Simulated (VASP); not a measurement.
A run of VASP 6.6.1 is set up as follows.

The input INCAR:

```
SYSTEM = Fe
ALGO = Normal
EDIFF = 1E-7
EDIFFG = -0.004
ENCUT = 600
GGA_COMPAT = .False.
IBRION = 2
ISIF = 3
ISMEAR = 0
ISPIN = 2
LASPH = .True.
LCHARG = .False.
LMAXMIX = 4
LORBIT = 11
LREAL = .False.
LWAVE = .False.
MAGMOM = 2.09
NELM = 200
NELMIN = 4
NSW = 70
PREC = Accurate
PSTRESS = 125.0
SIGMA = 0.1
```

Contents of KPOINTS:

```
k-points
0
Gamma
  22 22 22
  0 0 0
```

POSCAR

```
Fe
1.0
   -1.3547663625      1.3547663625      1.3547663625
    1.3547663625     -1.3547663625      1.3547663625
    1.3547663625      1.3547663625     -1.3547663625
Fe
1
Direct
    0.0000000000      0.0000000000      0.0000000000
```

Potentials or basis: VASP PAW LDA potentials, release 64 (Fe).

Command:

```sh
$ cat potpaw_LDA.64/Fe/POTCAR > POTCAR
$ mpirun -np 1 vasp_std > vasp.out
```

Question: Predict the relaxed volume.

Answer: 9.91 Å³/atom.

Question: Estimate the site moments.

Answer: Fe +1.82 μB.

Question: Estimate the net moment.

Answer: 1.86 μB per cell.

Step by step:
| step | energy change (eV) | largest force (eV/Å) | pressure (GPa) | volume (Å³) |
| --- | --- | --- | --- | --- |
| 1 | 0.0000 | 0.0000 | 11.23 | 9.95 |
| 2 | 0.0092 | 0.0000 | 14.69 | 9.83 |
| 3 | 0.0030 | 0.0000 | 12.48 | 9.91 |

Caveat: the cell is relaxed towards a set pressure, so the run minimises the enthalpy, not the energy. Zero-point motion and thermal expansion aren't in these numbers.

Time and hardware: the LDA cell relaxation behind this took 2.1 min (wall time) on one MPI rank of virtual AMD Turin. The host was shared, so the time is rough.
